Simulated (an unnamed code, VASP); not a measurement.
## One calculation of Ni, two programs

File INCAR:

```
ALGO = All ; EDIFF = 1E-6
ENCUT = 450 ; GGA_COMPAT = F
ISEARCH = 1 ; ISIF = 2
ISMEAR = -1 ; ISPIN = 2
ISYM = 0 ; LASPH = T
LCHARG = F ; LMAXMIX = 4
LORBIT = 11 ; LREAL = F
LWAVE = F ; MAGMOM = 0.01
NBANDS = 15 ; NELM = 300
PREC = Accurate ; SIGMA = 0.01
```

KPOINTS

```
k-points
0
Gamma
  1 1 1
```

File POSCAR:

```
Ni
1.0
   14.0000000000      0.0000000000      0.0000000000
    0.0000000000     14.4000000000      0.0000000000
    0.0000000000      0.0000000000     14.8000000000
Ni
1
Direct
    0.5000000000      0.5000000000      0.5000000000
```

Input for the unnamed code:

```yaml
crystal:
  lattice:
    - [14.0, 0.0, 0.0]
    - [0.0, 14.4, 0.0]
    - [0.0, 0.0, 14.8]
  atoms:
    - { symbol: Ni, position: [0.5, 0.5, 0.5], spin: 0.01 }
  symmetry: { detect: false, time_reversal: true }
hamiltonian:
  xc: lda
  pseudopotentials:
    kind: paw
    paw:
      Ni: "pseudopotentials/Ni.paw"
basis:
  ecutwfc: 420
  fft_grid_basis: typed
kpoints:
  mp_grid: { grid: [1, 1, 1], shift: [0, 0, 0] }
magnetization:
  spin_polarized: true
scf:
  occupations: { method: fermi_dirac, width: 0.01 }
```

Alike in both runs: task single point; functional LDA; k mesh 1 × 1 × 1; occupations fermi-dirac, width 0.01 eV; collinear spin.

|  | VASP | unnamed code |
| --- | --- | --- |
| version | VASP 6.6.1 | unnamed code |
| potentials or method | VASP PAW LDA potentials, release 64 (Ni) | plane waves (420 eV) with PAW, scalar-relativistic |
| plane-wave cutoff (eV) | 450 | 420 |
| valence electrons in the cell | 10 | 18 |

VASP gave:

| Quantity | Value |
| --- | --- |
| net moment per atom (μB) | 2.00 |
| size of the moment on the site where the two differ most (μB) | 1.31 |

Q: What did the unnamed code give for the same quantities?

A: net moment per atom (μB): 2.00; size of the moment on the site where the two differ most (μB): 2.00.

The unnamed code warns that its potentials were made for another functional, while VASP's fit it. LDA's correlation is that of Perdew and Zunger in VASP and of Perdew and Wang (1992) in the unnamed code. Site moments also hang on the region over which each program counts them. VASP's potentials hold 10 valence electrons a cell and the unnamed code's 18, so a difference there can come from the potentials and not from the codes. The unnamed code's warnings: open shared shell at semilocal close.

How long it took:

|  | unnamed code | VASP |
| --- | --- | --- |
| wall time | 26 s | not given |
| run on | 4 threads | 4 cores (one MPI rank each) |
| processor | Arm Neoverse V2 | Intel Xeon Platinum 8488C (Sapphire Rapids) |
| launch command | `dft run input.yaml --threads 4 --pin off --max-ram 8192MiB --backend cpu --events-out ev --progress --plain --runs-dir out` | `mpirun -np 4 vasp_gam > vasp.out` |

Each run was timed once on a shared host, so it is rough. A time includes anything else that the run computed. The unnamed code was a development build. These times show the scale of the cost.
